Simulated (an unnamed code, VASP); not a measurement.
**One calculation of NbTe, two programs**

```
Te Nb
1.0
     3.65293    0.00000    0.00000
    -1.82646    3.16353    0.00000
     0.00000    0.00000    3.64428
Te Nb
1 1
Direct
  0.66667 0.33333 0.00000
  0.00000 0.00000 0.50000
```

Alike in both runs: task single point; functional HSE06; k mesh 6 × 6 × 4; occupations fermi-dirac, width 0.05 eV; no spin polarisation.

|  | VASP | unnamed code |
| --- | --- | --- |
| version | VASP 6.6.1 | unnamed code |
| potentials or method | VASP PAW PBE potentials, release 64 (Te, Nb_sv) | unnamed-code PAW |
| plane-wave cutoff (eV) | 520 | 420 |
| valence electrons in the cell | 19 | 29 |

VASP gave:

```
gap on the k mesh at the Fermi level (eV)                     : none
pressure (GPa)                                                : -0.4
traceless stress, the component that is largest in VASP (GPa) : 2.53
```

Problem. Which values does the unnamed code return?

Solution. gap on the k mesh at the Fermi level (eV): none; pressure (GPa): 0.2; traceless stress, the component that is largest in VASP (GPa): 2.67.

A gap of «none» marks a metal or a gap that the smearing closes. VASP's potentials hold 19 valence electrons a cell and the unnamed code's 29, so a difference there can come from the potentials and not from the codes.

The k mesh is coarse, so the values compare programs but aren't converged. Neither program's run includes spin-orbit coupling.

Time and hardware:

- unnamed code: 15 s of wall time on 1 NVIDIA H100 GPU, with 2 threads of an AMD EPYC 7R13 (Zen 3).

Each run was timed once on a shared host, so it is rough. A run may also have computed things that aren't shown. The unnamed code was a development build. These times show the scale of the cost.
